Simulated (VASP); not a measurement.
# MnVC4N4 (P-43m) in VASP: single point with PBE

Aim: the single point of MnVC4N4 with PBE.

Everything below comes from runs of VASP 6.6.1. Logs are shortened: lines on timing, memory, paths and dates and some standing lists are left out, and cuts for length are marked.

### 1 The cell of the first run

It takes space group P-43m (No. 215, cubic). The conventional cell has a = 5.776 Å, b = 5.776 Å, c = 5.776 Å, α = 90.00°, β = 90.00°, γ = 90.00°. Mn (site symmetry -43m) has 4 C at 1.92 Å within 2.5 Å. Within 2.5 Å of V (site symmetry -43m) lie 4 N at 1.89 Å. C (site symmetry 3m) has 1 N at 1.19 Å within 1.6 Å. N (site symmetry 3m) has 1 C at 1.19 Å within 1.6 Å.

### 2 Single point, PBE, collinear spin, ferromagnetic start

The input, INCAR:

```
SYSTEM = MnVC4N4
ALGO = Normal ; EDIFF = 1E-6
ENCUT = 520 ; GGA = PE
ISIF = 2 ; ISMEAR = 0
ISPIN = 2 ; LASPH = .True.
LCHARG = .False. ; LMAXMIX = 4
LORBIT = 11 ; LREAL = .False.
LWAVE = .False. ; MAGMOM = 3.28 1.3 0 0 0 0 0 0 0 0
NBANDS = 46 ; NELM = 150
PREC = Accurate ; SIGMA = 0.1
```

The input, KPOINTS:

```
k-points
0
Gamma
  6 6 6
  0 0 0
```

The input, POSCAR:

```
MnVC4N4
1.0
    5.7755067842      0.0000000000      0.0000000000
    0.0000000000      5.7755067842      0.0000000000
    0.0000000000      0.0000000000      5.7755067842
Mn V C N
1 1 4 4
Direct
    0.0000000000      0.0000000000      0.0000000000
    0.5000000000      0.5000000000      0.5000000000
    0.1922215194      0.1922215194      0.1922215194
    0.1922215194      0.8077784806      0.8077784806
    0.8077784806      0.1922215194      0.8077784806
    0.8077784806      0.8077784806      0.1922215194
    0.3114709999      0.3114709999      0.3114709999
    0.3114709999      0.6885290001      0.6885290001
    0.6885290001      0.3114709999      0.6885290001
    0.6885290001      0.6885290001      0.3114709999
```

Potentials or basis: VASP PAW PBE potentials, release 64 (Mn_pv, V_sv, C, N).

The run is started by

```sh
> cat potpaw_PBE.64/Mn_pv/POTCAR potpaw_PBE.64/V_sv/POTCAR potpaw_PBE.64/C/POTCAR potpaw_PBE.64/N/POTCAR > POTCAR
> mpirun -np 1 vasp_std > vasp.out
```

OUTCAR:

```text
SYSTEM = MnVC4N4
   EDIFF = 1E-6
   ENCUT = 520
   GGA = PE
   ISIF = 2
   ISMEAR = 0
   ISPIN = 2
   LASPH = .True.
   LORBIT = 11
   LREAL = .False.
   NELM = 150
   PREC = Accurate

 ion  position               nearest neighbor table
   1  0.000  0.000  0.000-   3 1.92   4 1.92   5 1.92   6 1.92
   2  0.500  0.500  0.500-   7 1.89   8 1.89   9 1.89  10 1.89
   3  0.192  0.192  0.192-   7 1.19   1 1.92
   4  0.192  0.808  0.808-   8 1.19   1 1.92
   5  0.808  0.192  0.808-   9 1.19   1 1.92
   6  0.808  0.808  0.192-  10 1.19   1 1.92
   7  0.311  0.311  0.311-   3 1.19   2 1.89
   8  0.311  0.689  0.689-   4 1.19   2 1.89
   9  0.689  0.311  0.689-   5 1.19   2 1.89
  10  0.689  0.689  0.311-   6 1.19   2 1.89

  LATTYP: Found a simple cubic cell.
 ALAT       =     5.7755067842

  Lattice vectors:

 A1 = (   5.7755067842,   0.0000000000,   0.0000000000)
 A2 = (   0.0000000000,   5.7755067842,   0.0000000000)
 A3 = (   0.0000000000,   0.0000000000,   5.7755067842)

Analysis of symmetry for initial positions (statically):
=====================================================================
 Subroutine PRICEL returns:
 Original cell was already a primitive cell.

 Routine SETGRP: Setting up the symmetry group for a
 simple cubic supercell.

 Subroutine GETGRP returns: Found 24 space group operations
 (whereof 24 operations were pure point group operations)
 out of a pool of 48 trial point group operations.

The static configuration has the point symmetry T_d .

Analysis of symmetry for dynamics (positions and initial velocities):
=====================================================================
 Subroutine PRICEL returns:
 Original cell was already a primitive cell.

 Routine SETGRP: Setting up the symmetry group for a
 simple cubic supercell.

 Subroutine GETGRP returns: Found 24 space group operations
 (whereof 24 operations were pure point group operations)
 out of a pool of 48 trial point group operations.

The dynamic configuration has the point symmetry T_d .

Analysis of structural, dynamic, and magnetic symmetry:
=====================================================================
 Subroutine PRICEL returns:
 Original cell was already a primitive cell.

 Routine SETGRP: Setting up the symmetry group for a
 simple cubic supercell.

 Subroutine GETGRP returns: Found 24 space group operations
 (whereof 24 operations were pure point group operations)
 out of a pool of 48 trial point group operations.

The overall configuration has the point symmetry T_d .

 Subroutine INISYM returns: Found 24 space group operations
 (whereof 24 operations are pure point group operations),
 and found     1 'primitive' translations

----------------------------------------------------------------------------------------

                                     Primitive cell

  volume of cell :     192.6506

  direct lattice vectors                    reciprocal lattice vectors
     5.775506784  0.000000000  0.000000000     0.173144979  0.000000000  0.000000000
     0.000000000  5.775506784  0.000000000     0.000000000  0.173144979  0.000000000
     0.000000000  0.000000000  5.775506784     0.000000000  0.000000000  0.173144979

  length of vectors
     5.775506784  5.775506784  5.775506784     0.173144979  0.173144979  0.173144979

  position of ions in fractional coordinates (direct lattice)
     0.000000000  0.000000000  0.000000000
     0.500000000  0.500000000  0.500000000
     0.192221519  0.192221519  0.192221519
     0.192221519  0.807778481  0.807778481
     0.807778481  0.192221519  0.807778481
     0.807778481  0.807778481  0.192221519
     0.311471000  0.311471000  0.311471000
     0.311471000  0.688529000  0.688529000
     0.688529000  0.311471000  0.688529000
     0.688529000  0.688529000  0.311471000

  ion indices of the primitive-cell ions
   primitive index   ion index
                 1           1
                 2           2
[... 62 lines left out ...]
   ions per type =               1   1   4   4
   NGX,Y,Z   is equivalent  to a cutoff of  13.82, 13.82, 13.82 a.u.
   NGXF,Y,Z  is equivalent  to a cutoff of  27.63, 27.63, 27.63 a.u.
 SYSTEM =  MnVC4N4
   PREC   = accura    normal or accurate (medium, high low for compatibility)
   ISTART =      0    job   : 0-new  1-cont  2-samecut
   ICHARG =      2    charge: 1-file 2-atom 10-const
   ISPIN  =      2    spin polarized calculation?
   LNONCOLLINEAR =      F non collinear calculations
   LSORBIT =      F    spin-orbit coupling
   LASPH  =      T    aspherical Exc in radial PAW
   ENCUT  =  520.0 eV  38.22 Ry    6.18 a.u.  10.74 10.74 10.74*2*pi/ulx,y,z
   NELM   =    150;   NELMIN=  2; NELMDL= -5     # of ELM steps
   EDIFF  = 0.1E-05   stopping-criterion for ELM
   LREAL  =      F    real-space projection
   EDIFFG = 0.1E-04   stopping-criterion for IOM
   NSW    =      0    number of steps for IOM
   IBRION =     -1    ionic relax: 0-MD 1-quasi-New 2-CG
   NFREE  =      0    steps in history (QN), initial steepest desc. (CG)
   ISIF   =      2    stress and relaxation
   ISYM   =      2    0-nonsym 1-usesym 2-fastsym
   POTIM  = 0.5000    time-step for ionic-motion
   TEBEG  =    0.0;   TEEND  =   0.0 temperature during run
   PSTRESS=    0.0 pullay stress
   NELECT =      62.0000    total number of electrons
   NUPDOWN=      -1.0000    fix difference up-down
   EMIN   =  10.00;   EMAX   =-10.00  energy-range for DOS
   EFERMI =   0.00;   METHOD = LEGACY
   ISMEAR =     0;   SIGMA  =   0.10  broadening in eV -4-tet -1-fermi 0-gaus
   EFERMI_NEDOS =   21; number of points for ismear=-14 and -15
   IALGO  =     38    algorithm
   IMIX   =      4    mixing-type and parameters
     AMIX     =   0.40;   BMIX     =  1.00
     AMIX_MAG =   1.60;   BMIX_MAG =  1.00
  volume/ion in A,a.u.               =      19.27       130.01
  Fermi-wavevector in a.u.,A,eV,Ry     =   1.121886  2.120057 17.124668  1.258628
  Thomas-Fermi vector in A             =   2.258542
   LORBIT       =     11    0 simple, 1 ext, 2 COOP (PROOUT), +10 PAW based schemes
   GGA     = PE    functional components
   LHFCALC =     F    Hartree Fock is set to
   AEXX    =    0.0000 exact exchange contribution
   IVDW    =     0    specifies the selected vdW correction
   LEPSILON=     F    determine dielectric tensor
   LRPA    =     F    only Hartree local field effects (RPA)
 spin polarized calculation
 Gauss-broadening in eV      SIGMA  =   0.10
  energy-cutoff  :      520.00
  volume of cell :      192.65
 maximum number of plane-waves:      5232
 NGX is ok and might be reduce to    48

 number of electron      61.9999980 magnetization       1.9999825

 Free energy of the ion-electron system (eV)
  ---------------------------------------------------
  ext. energy  EPLUGINS =         0.00000000
  ---------------------------------------------------
  free energy    TOTEN  =       -85.76989564 eV

  energy without entropy =      -85.75161566  energy(sigma->0) =      -85.76075565

 E-fermi :   0.2810     XC(G=0):  -7.5023

 val. band max:        0.2111800902   @ k =   0.1667   0.1667   0.0000
 cond. band min:       0.2838380665   @ k =   0.1667   0.1667   0.0000
 fundamental gap:      0.0726579763
 Fermi energy:         0.2809715942

 spin component 1

 k-point     1 :       0.0000    0.0000    0.0000
  band No.  band energies     occupation
      1     -64.1611      1.00000
      2     -49.3430      1.00000
      3     -49.3430      1.00000
      4     -49.3430      1.00000
      5     -38.0558      1.00000
      6     -38.0558      1.00000
[... 909 lines left out ...]
     42       4.7238      0.00000
     43       4.7238      0.00000
 Fermi energy:         0.2809715942

 spin component 2

 k-point     1 :       0.0000    0.0000    0.0000
  band No.  band energies     occupation
      1     -65.5224      1.00000
      2     -46.3030      1.00000
      3     -46.3030      1.00000
      4     -46.3030      1.00000
      5     -39.3947      1.00000
      6     -39.3946      1.00000
[... 909 lines left out ...]
     42       5.1921      0.00000
     43       5.1921      0.00000
 [bands above 43 left out]

------------------------ aborting loop because EDIFF is reached ----------------------------------------

  FORCE on cell =-STRESS in cart. coord.  units (eV):
  Direction    XX          YY          ZZ          XY          YZ          ZX
  --------------------------------------------------------------------------------------
  -------------------------------------------------------------------------------------
  Total        0.4682414      0.4682414      0.4682414      0.0000000      0.0000000     -0.0000000
  in kB        3.8941266      3.8941266      3.8941266      0.0000000      0.0000000     -0.0000000
  external PRESSURE =       3.8941266 kB  Pullay stress =       0.0000000 kB

 VOLUME and BASIS-vectors are now :
 -----------------------------------------------------------------------------
  energy-cutoff  :      520.00
  volume of cell :      192.65
      direct lattice vectors                 reciprocal lattice vectors
     5.775506784  0.000000000  0.000000000     0.173144979  0.000000000  0.000000000
     0.000000000  5.775506784  0.000000000     0.000000000  0.173144979  0.000000000
     0.000000000  0.000000000  5.775506784     0.000000000  0.000000000  0.173144979

 POSITION                                       TOTAL-FORCE (eV/Angst)
 -----------------------------------------------------------------------------------
      0.00000      0.00000      0.00000        -0.000000     -0.000000      0.000000
      2.88775      2.88775      2.88775        -0.000000     -0.000000      0.000000
      1.11018      1.11018      1.11018        -0.131627     -0.131627     -0.131627
      1.11018      4.66533      4.66533        -0.131627      0.131627      0.131627
      4.66533      1.11018      4.66533         0.131627     -0.131627      0.131627
      4.66533      4.66533      1.11018         0.131627      0.131627     -0.131627
      1.79890      1.79890      1.79890         0.122310      0.122310      0.122310
      1.79890      3.97660      3.97660         0.122310     -0.122310     -0.122310
      3.97660      1.79890      3.97660        -0.122310      0.122310     -0.122310
      3.97660      3.97660      1.79890        -0.122310     -0.122310      0.122310
 -----------------------------------------------------------------------------------
    total drift:                                0.000000      0.000000      0.000000

  FREE ENERGIE OF THE ION-ELECTRON SYSTEM (eV)
  ---------------------------------------------------
  free  energy   TOTEN  =       -85.7698956350 eV

  energy  without entropy=      -85.7516156618  energy(sigma->0) =      -85.76075565

 total charge

# of ion       s       p       d       tot
------------------------------------------
    1        0.376   6.467   5.021  11.864
    2        2.292   6.282   3.057  11.631
    3        0.961   1.578   0.000   2.539
    4        0.961   1.578   0.000   2.539
    5        0.961   1.578   0.000   2.539
    6        0.961   1.578   0.000   2.539
    7        1.296   2.619   0.000   3.915
    8        1.296   2.619   0.000   3.915
    9        1.296   2.619   0.000   3.915
   10        1.296   2.619   0.000   3.915
--------------------------------------------------
tot         11.697  29.535   8.078  49.310

 magnetization (x)

# of ion       s       p       d       tot
------------------------------------------
    1        0.019   0.120   2.763   2.902
    2       -0.013  -0.017  -1.326  -1.355
    3       -0.007  -0.079   0.000  -0.085
    4       -0.007  -0.079   0.000  -0.085
    5       -0.007  -0.079   0.000  -0.085
    6       -0.007  -0.079   0.000  -0.085
    7        0.009   0.115   0.000   0.123
    8        0.009   0.115   0.000   0.123
    9        0.009   0.115   0.000   0.123
   10        0.009   0.115   0.000   0.123
--------------------------------------------------
tot          0.015   0.246   1.437   1.698
```

It took 16 min on 1 thread of Intel Xeon 8481C, shared host; peak memory 0.56 GiB.

Results:

```
Free energy                                           : -85.7699 eV
Pressure                                              : 0.4 GPa
Largest force                                         : 0.228 eV/Å
Band gap on the k mesh                                : zero (filled and empty bands overlap)
Net moment                                            : 2.00 μB per cell
Site moments                                          : Mn +2.90; V -1.35; C -0.09; N +0.12 μB
Valence electrons inside the program's atomic spheres : Mn 11.86; V 11.63; C 2.54; N 3.92
```

Forces in eV/Å, atoms in the order of the input:
```
Mn   0.000  0.000  0.000
V    0.000  0.000  0.000
C   -0.132 -0.132 -0.132
C   -0.132  0.132  0.132
C    0.132 -0.132  0.132
C    0.132  0.132 -0.132
N    0.122  0.122  0.122
N    0.122 -0.122 -0.122
N   -0.122  0.122 -0.122
N   -0.122 -0.122  0.122
```

Levels at points of the mesh, in eV from the Fermi level:
Spin up:
| k point | band 28 | band 29 | band 30 | band 31 | band 32 | band 33 | band 34 | band 35 | band 36 | band 37 |
| --- | --- | --- | --- | --- | --- | --- | --- | --- | --- | --- |
| (0.00, 0.00, 0.00) | -2.22 | -2.22 | -0.96 | -0.96 | -0.96 | 0.91 | 0.91 | 1.31 | 1.31 | 1.31 |
| (0.50, 0.00, 0.00) | -2.14 | -1.90 | -1.15 | -0.87 | -0.87 | 0.80 | 1.07 | 1.54 | 1.59 | 1.59 |
| (0.50, 0.50, 0.00) | -2.11 | -1.91 | -1.04 | -0.78 | -0.78 | 0.77 | 1.08 | 1.49 | 1.59 | 1.59 |
| (0.50, 0.50, 0.50) | -2.22 | -2.22 | -0.80 | -0.80 | -0.80 | 0.99 | 0.99 | 1.44 | 1.44 | 1.44 |
Spin down:
| k point | band 28 | band 29 | band 30 | band 31 | band 32 | band 33 |
| --- | --- | --- | --- | --- | --- | --- |
| (0.00, 0.00, 0.00) | -1.31 | -1.31 | 0.04 | 0.04 | 0.04 | 0.79 |
| (0.50, 0.00, 0.00) | -1.13 | -0.68 | -0.37 | 0.23 | 0.30 | 0.30 |
| (0.50, 0.50, 0.00) | -1.03 | -0.66 | -0.39 | 0.21 | 0.54 | 0.54 |
| (0.50, 0.50, 0.50) | -1.25 | -1.25 | 0.37 | 0.37 | 0.37 | 0.80 |

Caveat: a cell with one magnetic atom can't hold antiferromagnetic order, which such compounds often take.

The gap in the log of VASP goes by the Fermi energy; the results here count the filled bands.